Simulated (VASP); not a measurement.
# K3Pb (P1) in VASP: single point with PBE

Aim: the single point of K3Pb with PBE.

Everything below comes from runs of VASP 6.6.1. Logs are shortened: lines on timing, memory, paths and dates and some standing lists are left out, and cuts for length are marked.

**1. The cell of the first run**

The typed cell holds 8 atoms: a = 6.366 Å, b = 6.436 Å, c = 11.030 Å, α = 74.74°, β = 73.55°, γ = 60.28°.

**2. Single point, PBE**

The input, INCAR:

```
SYSTEM = K3Pb
PREC = Accurate
ENCUT = 520
EDIFF = 1E-7
ISMEAR = 0
SIGMA = 0.2
LREAL = .FALSE.
LASPH = .TRUE.
NELM = 60
ALGO = Fast
ISIF = 2
LWAVE = .FALSE.
LCHARG = .FALSE.
GGA = PE
NBANDS = 51
LUSENCCL = .FALSE.
```

The input, KPOINTS:

```
regular mesh
0
G
  6 6 6
  0 0 0
```

The input, POSCAR:

```
K3Pb
1.0
    0.0155475359      4.4921637422      4.5111364067
    4.6174773598      4.4835537054      0.0223616616
   -4.6223389358      8.9509829939     -4.4905665905
K Pb
6 2
Direct
    0.3750099974      0.3757009961      0.8750897388
    0.8744270457      0.8760884358      0.3749893381
    0.7523280538      0.7497324997      0.7491160707
    0.2494442325      0.2503850207      0.2503159440
    0.1253604552      0.1244199359      0.6253052672
    0.6244278203      0.6242970850      0.1249273587
   -0.0000881875     -0.0019367386     -0.0000205742
    0.4990905826      0.5013127654      0.5002768567
```

Potentials or basis: VASP PAW PBE potentials, release 64 (K_sv, Pb_d).

On the command line:

```console
$ cat potpaw_PBE.64/K_sv/POTCAR potpaw_PBE.64/Pb_d/POTCAR > POTCAR
$ mpirun -np 1 vasp_std > vasp.out
```

OUTCAR:

```text
SYSTEM = K3Pb
   PREC = Accurate
   ENCUT = 520
   EDIFF = 1E-7
   ISMEAR = 0
   LREAL = .FALSE.
   LASPH = .TRUE.
   NELM = 60
   ISIF = 2
   GGA = PE

 ion  position               nearest neighbor table
   1  0.375  0.376  0.875-   7 3.90   7 3.92   8 3.92   7 3.95
   2  0.874  0.876  0.375-   8 3.92   8 3.92   7 3.92   8 3.94
   3  0.752  0.750  0.749-
   4  0.249  0.250  0.250-
   5  0.125  0.124  0.625-   8 3.90   7 3.92   8 3.93   8 3.94
   6  0.624  0.624  0.125-   7 3.92   7 3.92   8 3.93   7 3.94
   7  1.000  0.998  1.000-   1 3.90   6 3.92   6 3.92   5 3.92   1 3.92   2 3.92   6 3.94   1 3.95

   8  0.499  0.501  0.500-   5 3.90   2 3.92   2 3.92   1 3.92   6 3.93   5 3.93   2 3.94   5 3.94

  Warning from LATTYP: Got some problem with cell dimensions!
  Tried to take original basis but could not verify dimensions!
  LATTYP: Found a triclinic cell.
 ALAT       =    11.0584930186
 B/A-ratio  =     0.5813271804
 C/A-ratio  =     1.6210848081
 COS(alpha) =     0.0025848052
 COS(beta)  =     0.4086975865
 COS(gamma) =     0.8657049759

  Lattice vectors:

 A1 = (   4.5863822880,  -4.5007737790,  -8.9999111518)
 A2 = (   4.6019298239,  -0.0086100368,  -4.4887747451)
 A3 = (  -0.0106859599, -17.9267004415,  -0.0429314778)

Analysis of symmetry for initial positions (statically):
=====================================================================
 Subroutine PRICEL returns:
 Original cell was already a primitive cell.

 Routine SETGRP: Setting up the symmetry group for a
 triclinic supercell.

 Subroutine GETGRP returns: Found  1 space group operations
 (whereof  1 operations were pure point group operations)
 out of a pool of  2 trial point group operations.

The static configuration has the point symmetry C_1 .

Analysis of symmetry for dynamics (positions and initial velocities):
=====================================================================
 Subroutine PRICEL returns:
 Original cell was already a primitive cell.

 Routine SETGRP: Setting up the symmetry group for a
 triclinic supercell.

 Subroutine GETGRP returns: Found  1 space group operations
 (whereof  1 operations were pure point group operations)
 out of a pool of  2 trial point group operations.

The dynamic configuration has the point symmetry C_1 .

 Subroutine INISYM returns: Found  1 space group operations
 (whereof  1 operations are pure point group operations),
 and found     1 'primitive' translations

----------------------------------------------------------------------------------------

                                     Primitive cell

  volume of cell :     372.3056

  direct lattice vectors                    reciprocal lattice vectors
     0.015547536  4.492163742  4.511136407    -0.054616030  0.055416102  0.166678831
     4.617477360  4.483553705  0.022361662     0.162639138  0.055820226 -0.056145993
    -4.622338936  8.950982994 -4.490566591    -0.054056315  0.055947913 -0.055526306

  length of vectors
     6.366327709  6.436136344 11.029564910     0.183944795  0.180886039  0.095579416

  position of ions in fractional coordinates (direct lattice)
     0.375009997  0.375700996  0.875089739
     0.874427046  0.876088436  0.374989338
     0.752328054  0.749732500  0.749116071
     0.249444232  0.250385021  0.250315944
     0.125360455  0.124419936  0.625305267
     0.624427820  0.624297085  0.124927359
     0.999911813  0.998063261  0.999979426
     0.499090583  0.501312765  0.500276857

  ion indices of the primitive-cell ions
   primitive index   ion index
                 1           1
                 2           2
                 3           3
                 4           4
                 5           5
                 6           6
                 7           7
                 8           8

----------------------------------------------------------------------------------------

 KPOINTS: regular mesh

Automatic generation of k-mesh.
 Grid dimensions read from file:
 generate k-points for:    6    6    6

 Generating k-lattice:

  Cartesian coordinates                     Fractional coordinates (reciprocal lattice)
    -0.009102672  0.009236017  0.027779805     0.166666667  0.000000000  0.000000000
     0.027106523  0.009303371 -0.009357666     0.000000000  0.166666667  0.000000000
    -0.009009386  0.009324652 -0.009254384     0.000000000  0.000000000  0.166666667

  Length of vectors
     0.030657466  0.030147673  0.015929903

  Shift w.r.t. Gamma in fractional coordinates (k-lattice)
     0.000000000  0.000000000  0.000000000

 Subroutine IBZKPT returns following result:
 ===========================================

 Found    112 irreducible k-points:

 Following reciprocal coordinates:
            Coordinates               Weight
  0.000000  0.000000  0.000000      1.000000
  0.166667  0.000000  0.000000      2.000000
  0.333333  0.000000  0.000000      2.000000
  0.500000  0.000000  0.000000      1.000000
  0.000000  0.166667  0.000000      2.000000
  0.166667  0.166667  0.000000      2.000000
[... 16 lines left out ...]
  0.333333  0.000000  0.166667      2.000000
  0.500000  0.000000  0.166667      2.000000
 [... further k-points ...]
   k-points           NKPTS =    112   k-points in BZ     NKDIM =    112   number of bands    NBANDS=     51
   number of dos      NEDOS =    301   number of ions     NIONS =      8
   total plane-waves  NPLWV = 193536
   dimension x,y,z NGX =    48 NGY =   48 NGZ =   84
   dimension x,y,z NGXF=    96 NGYF=   96 NGZF=  168
   ions per type =               6   2
   NGX,Y,Z   is equivalent  to a cutoff of  12.53, 12.40, 12.66 a.u.
   NGXF,Y,Z  is equivalent  to a cutoff of  25.07, 24.80, 25.32 a.u.
 SYSTEM =  K3Pb
   PREC   = accura    normal or accurate (medium, high low for compatibility)
   ISTART =      0    job   : 0-new  1-cont  2-samecut
   ICHARG =      2    charge: 1-file 2-atom 10-const
   ISPIN  =      1    spin polarized calculation?
   LNONCOLLINEAR =      F non collinear calculations
   LSORBIT =      F    spin-orbit coupling
   LASPH  =      T    aspherical Exc in radial PAW
   ENCUT  =  520.0 eV  38.22 Ry    6.18 a.u.  11.84 11.97 20.51*2*pi/ulx,y,z
   NELM   =     60;   NELMIN=  2; NELMDL= -5     # of ELM steps
   EDIFF  = 0.1E-06   stopping-criterion for ELM
   LREAL  =      F    real-space projection
   EDIFFG = 0.1E-05   stopping-criterion for IOM
   NSW    =      0    number of steps for IOM
   IBRION =     -1    ionic relax: 0-MD 1-quasi-New 2-CG
   NFREE  =      0    steps in history (QN), initial steepest desc. (CG)
   ISIF   =      2    stress and relaxation
   ISYM   =      2    0-nonsym 1-usesym 2-fastsym
   POTIM  = 0.5000    time-step for ionic-motion
   TEBEG  =    0.0;   TEEND  =   0.0 temperature during run
   PSTRESS=    0.0 pullay stress
   NELECT =      82.0000    total number of electrons
   NUPDOWN=      -1.0000    fix difference up-down
   EMIN   =  10.00;   EMAX   =-10.00  energy-range for DOS
   EFERMI =   0.00;   METHOD = LEGACY
   ISMEAR =     0;   SIGMA  =   0.20  broadening in eV -4-tet -1-fermi 0-gaus
   EFERMI_NEDOS =   21; number of points for ismear=-14 and -15
   IALGO  =     68    algorithm
   IMIX   =      4    mixing-type and parameters
     AMIX     =   0.40;   BMIX     =  1.00
     AMIX_MAG =   1.60;   BMIX_MAG =  1.00
  volume/ion in A,a.u.               =      46.54       314.06
  Fermi-wavevector in a.u.,A,eV,Ry     =   0.988658  1.868293 13.298952  0.977445
  Thomas-Fermi vector in A             =   2.120201
   LORBIT       =      0    0 simple, 1 ext, 2 COOP (PROOUT), +10 PAW based schemes
   GGA     = PE    functional components
   LHFCALC =     F    Hartree Fock is set to
   AEXX    =    0.0000 exact exchange contribution
   IVDW    =     0    specifies the selected vdW correction
   LEPSILON=     F    determine dielectric tensor
   LRPA    =     F    only Hartree local field effects (RPA)
 non-spin polarized calculation
 RMM-DIIS sequential band-by-band and
 Gauss-broadening in eV      SIGMA  =   0.20
  energy-cutoff  :      520.00
  volume of cell :      372.31
 maximum number of plane-waves:     10053
   NGX = 23   NGY = 23   NGZ = 41

 number of electron      82.0000005 magnetization

 Free energy of the ion-electron system (eV)
  ---------------------------------------------------
  ext. energy  EPLUGINS =         0.00000000
  ---------------------------------------------------
  free energy    TOTEN  =       -13.84165993 eV

  energy without entropy =      -13.58961559  energy(sigma->0) =      -13.71563776

 E-fermi :   1.1507     XC(G=0):  -7.1496

 val. band max:        1.1505278090   @ k =  -0.3333   0.5000   0.1667
 cond. band min:       1.1507251121   @ k =   0.3333   0.0000   0.3333
 fundamental gap:      0.0001973031
 Fermi energy:         1.1506523804

 k-point     1 :       0.0000    0.0000    0.0000
  band No.  band energies     occupation
      1     -30.7849      2.00000
      2     -30.7827      2.00000
      3     -30.1126      2.00000
      4     -30.1093      2.00000
      5     -30.1089      2.00000
      6     -30.1053      2.00000
[... 43 lines left out ...]
     50       3.9875      0.00000
     51       4.0387      0.00000

 k-point     2 :       0.1667    0.0000    0.0000
  band No.  band energies     occupation
      1     -30.7848      2.00000
      2     -30.7827      2.00000
      3     -30.1123      2.00000
      4     -30.1094      2.00000
      5     -30.1088      2.00000
      6     -30.1056      2.00000
[... 43 lines left out ...]
     50       4.1580      0.00000
     51       4.3712      0.00000

 k-point     3 :       0.3333    0.0000    0.0000
  band No.  band energies     occupation
      1     -30.7847      2.00000
      2     -30.7826      2.00000
      3     -30.1116      2.00000
      4     -30.1095      2.00000
      5     -30.1088      2.00000
      6     -30.1065      2.00000
[... 43 lines left out ...]
     50       4.2478      0.00000
     51       4.5123      0.00000
[... 1027 lines left out ...]
 k-point    23 :       0.3333    0.0000    0.1667
  band No.  band energies     occupation
      1     -30.7847      2.00000
      2     -30.7826      2.00000
      3     -30.1116      2.00000
      4     -30.1096      2.00000
      5     -30.1087      2.00000
      6     -30.1065      2.00000
[... 43 lines left out ...]
     50       4.4184      0.00000
     51       4.4811      0.00000

 k-point    24 :       0.5000    0.0000    0.1667
  band No.  band energies     occupation
      1     -30.7846      2.00000
      2     -30.7825      2.00000
      3     -30.1112      2.00000
      4     -30.1097      2.00000
      5     -30.1086      2.00000
      6     -30.1071      2.00000
[... 43 lines left out ...]
     50       4.4621      0.00000
     51       4.8050      0.00000

 [... further k-points ...]
[... 5 lines left out ...]
  --------------------------------------------------------------------------------------
  -------------------------------------------------------------------------------------
  Total       -0.2647011     -0.2398030     -0.2526635     -0.0315629     -0.0767153     -0.0623349
  in kB       -1.1391127     -1.0319667     -1.0873104     -0.1358275     -0.3301360     -0.2682514
  external PRESSURE =      -1.0861299 kB  Pullay stress =       0.0000000 kB

 VOLUME and BASIS-vectors are now :
 -----------------------------------------------------------------------------
  energy-cutoff  :      520.00
  volume of cell :      372.31
      direct lattice vectors                 reciprocal lattice vectors
     0.015547536  4.492163742  4.511136407    -0.054616030  0.055416102  0.166678831
     4.617477360  4.483553705  0.022361662     0.162639138  0.055820226 -0.056145993
    -4.622338936  8.950982994 -4.490566591    -0.054056315  0.055947913 -0.055526306

 POSITION                                       TOTAL-FORCE (eV/Angst)
 -----------------------------------------------------------------------------------
     -2.30434     11.20200     -2.22953        -0.005043     -0.000672      0.003974
      2.32559     11.21258      2.28034         0.002337     -0.000781      0.002394
      0.01090     13.44637      0.04666        -0.000871      0.000505     -0.007178
      0.00298      4.48373      0.00682        -0.000324     -0.001823     -0.001042
     -2.31392      6.71808     -2.23967         0.001074     -0.000124     -0.000392
      2.31493      6.72232      2.26984        -0.000061     -0.001065      0.001010
      0.00184     17.91744      0.04258         0.005658      0.006781     -0.002186
      0.01011      8.96763      0.01615        -0.002770     -0.002821      0.003421
 -----------------------------------------------------------------------------------
    total drift:                               -0.000021      0.000161      0.000147

  FREE ENERGIE OF THE ION-ELECTRON SYSTEM (eV)
  ---------------------------------------------------
  free  energy   TOTEN  =       -13.8416599260 eV

  energy  without entropy=      -13.5896155860  energy(sigma->0) =      -13.71563776
```

Wall time 33 min (1 × NVIDIA H100 80GB with 1 thread of AMD EPYC 7R13 (Zen 3), shared host); peak memory 2.5 GiB.

Results:

```yaml
Free_energy: -13.8417 eV
Pressure: -0.1 GPa
Largest_force: 0.009 eV/Å
Band_gap_on_the_k_mesh: zero (bands 41 and 42 overlap by 0.25 eV)
```

Forces in eV/Å, atoms in the order of the input:
```
K   -0.005 -0.001  0.004
K    0.002 -0.001  0.002
K   -0.001  0.001 -0.007
K    0.000 -0.002 -0.001
K    0.001  0.000  0.000
K    0.000 -0.001  0.001
Pb   0.006  0.007 -0.002
Pb  -0.003 -0.003  0.003
```

Levels at points of the mesh, in eV from the Fermi level:
| k point | band 38 | band 39 | band 40 | band 41 | band 42 | band 43 | band 44 | band 45 | band 46 | band 47 |
| --- | --- | --- | --- | --- | --- | --- | --- | --- | --- | --- |
| (0.00, 0.00, 0.00) | -0.29 | -0.03 | 0.01 | 0.12 | 0.12 | 0.13 | 1.32 | 2.40 | 2.52 | 2.58 |
| (0.50, 0.00, 0.00) | -1.17 | -0.45 | -0.45 | -0.07 | -0.07 | 1.37 | 1.38 | 2.24 | 2.24 | 2.68 |
| (0.00, 0.50, 0.00) | -1.17 | -0.47 | -0.46 | -0.03 | -0.03 | 1.37 | 1.38 | 2.25 | 2.27 | 2.70 |
| (0.50, 0.50, 0.00) | -1.16 | -0.13 | -0.10 | -0.03 | 0.02 | 0.72 | 1.33 | 1.47 | 2.57 | 2.68 |
| (0.00, 0.00, 0.50) | -1.09 | 0.04 | 0.05 | 0.06 | 0.06 | 1.12 | 1.12 | 2.50 | 2.50 | 2.60 |
| (0.50, 0.00, 0.50) | -1.17 | -0.12 | -0.09 | -0.03 | 0.02 | 0.72 | 1.32 | 1.48 | 2.55 | 2.67 |
| (0.00, 0.50, 0.50) | -1.22 | -0.07 | -0.05 | -0.03 | 0.01 | 0.71 | 1.32 | 1.53 | 2.55 | 2.65 |
| (0.50, 0.50, 0.50) | -1.17 | -0.45 | -0.45 | -0.06 | -0.06 | 1.38 | 1.39 | 2.23 | 2.24 | 2.67 |

Caveat: spin-orbit coupling is left out, which moves the levels of the heavy elements.
